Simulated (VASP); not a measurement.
**Al16HRu16 (a cell with a defect): single point with PBE**

Al16HRu16 (a cell with a defect):

```
Al Ru H
1.0
     0.00000    6.00688    6.00688
     6.00688    0.00000    6.00688
     6.00688    6.00688    0.00000
Al Ru H
16 16 1
Direct
  0.00109 0.99989 0.99969
  0.25350 0.24781 0.24892
  0.00240 0.99670 0.50007
  0.25034 0.24924 0.75040
  0.00083 0.50214 0.99722
  0.25043 0.75110 0.24849
  0.00082 0.49961 0.49995
  0.24797 0.74960 0.75015
  0.49906 0.99980 0.99982
  0.74804 0.24946 0.25001
  0.50062 0.00237 0.49743
  0.75060 0.24950 0.75005
  0.49958 0.49953 0.00282
  0.75462 0.76212 0.23757
  0.48802 0.49551 0.50404
  0.75068 0.75066 0.75172
  0.12336 0.12683 0.12566
  0.37297 0.37505 0.37453
  0.12589 0.12436 0.62494
  0.37555 0.37460 0.87520
  0.12580 0.62446 0.12491
  0.37723 0.87297 0.37496
  0.12299 0.62503 0.62456
  0.37623 0.87402 0.87278
  0.62527 0.12714 0.12234
  0.88125 0.36903 0.37102
  0.62578 0.12436 0.62501
  0.87558 0.37463 0.87525
  0.62560 0.62468 0.12655
  0.87561 0.87471 0.37511
  0.62185 0.62851 0.63048
  0.87516 0.87721 0.87246
  0.69958 0.55061 0.44885
```

```yaml
Program: VASP 6.6.1
Task: single point
Functional: PBE
Potentials_or_basis: VASP PAW PBE potentials, release 64 (Al, Ru_pv, H)
Cutoff: 520 eV
k_mesh: 4 × 4 × 4
Occupations: methfessel-paxton, width 0.1 eV
Spin: no spin polarisation
```

```yaml
Pressure: 1.5 GPa
Largest_force: 0.082 eV/Å
Band_gap_on_the_k_mesh: zero (an odd number of electrons rules out a gap without spin polarisation)
```

Forces on the atoms (eV/Å):
```
Al  -0.001  0.025  0.028
Al   0.010 -0.015 -0.021
Al   0.013 -0.017  0.024
Al  -0.003  0.027 -0.033
Al   0.000  0.008 -0.024
Al  -0.001 -0.018  0.028
Al   0.000  0.001 -0.013
Al   0.003  0.007  0.021
Al  -0.001 -0.017 -0.026
Al  -0.003  0.007  0.022
Al   0.001  0.009 -0.026
Al  -0.001  0.007  0.012
Al  -0.007 -0.016  0.026
Al  -0.003  0.002 -0.011
Al   0.002  0.007  0.020
Al  -0.006 -0.014 -0.024
Ru   0.000  0.023  0.001
Ru  -0.077  0.010 -0.017
Ru   0.034 -0.028 -0.002
Ru  -0.031 -0.005  0.000
Ru   0.031 -0.003  0.005
Ru  -0.034 -0.011  0.000
Ru   0.074  0.010 -0.015
Ru  -0.008  0.024  0.000
Ru   0.078  0.004  0.021
Ru  -0.077  0.016 -0.004
Ru   0.032 -0.007 -0.002
Ru  -0.033 -0.029  0.000
Ru   0.034 -0.013 -0.004
Ru  -0.031 -0.004  0.002
Ru   0.079  0.010 -0.006
Ru  -0.079  0.005  0.021
H    0.005 -0.008 -0.002
```

Stress tensor (GPa, compression positive):
```
1.67 0.00 0.00
0.00 1.34 0.00
0.00 0.00 1.51
```

Levels at points of the mesh, in eV from the Fermi level:
```
           k point  band 134  band 135  band 136  band 137  band 138  band 139
(0.00, 0.00, 0.00)     -1.20     -1.19      0.09      0.10      0.10      0.34
(0.50, 0.00, 0.00)     -0.31     -0.30     -0.29     -0.28     -0.27      0.00
(0.00, 0.50, 0.00)     -0.31     -0.30     -0.29     -0.28     -0.27      0.00
(0.00, 0.00, 0.50)     -0.31     -0.30     -0.29     -0.28     -0.27      0.00
(0.50, 0.50, 0.50)     -0.31     -0.30     -0.29     -0.28     -0.27      0.00
(0.50, 0.50, 0.00)     -0.50      0.19      0.22      0.60      0.61      0.63
(0.00, 0.50, 0.50)     -0.52      0.22      0.23      0.29      0.55      0.61
(0.50, 0.00, 0.50)     -0.51      0.21      0.23      0.59      0.60      0.61
```

Wall time 23 min on 1 × NVIDIA H100 80GB with 1 thread of AMD EPYC 7R13 Processor (Zen 3), on a shared host, peak memory 2.5 GiB.
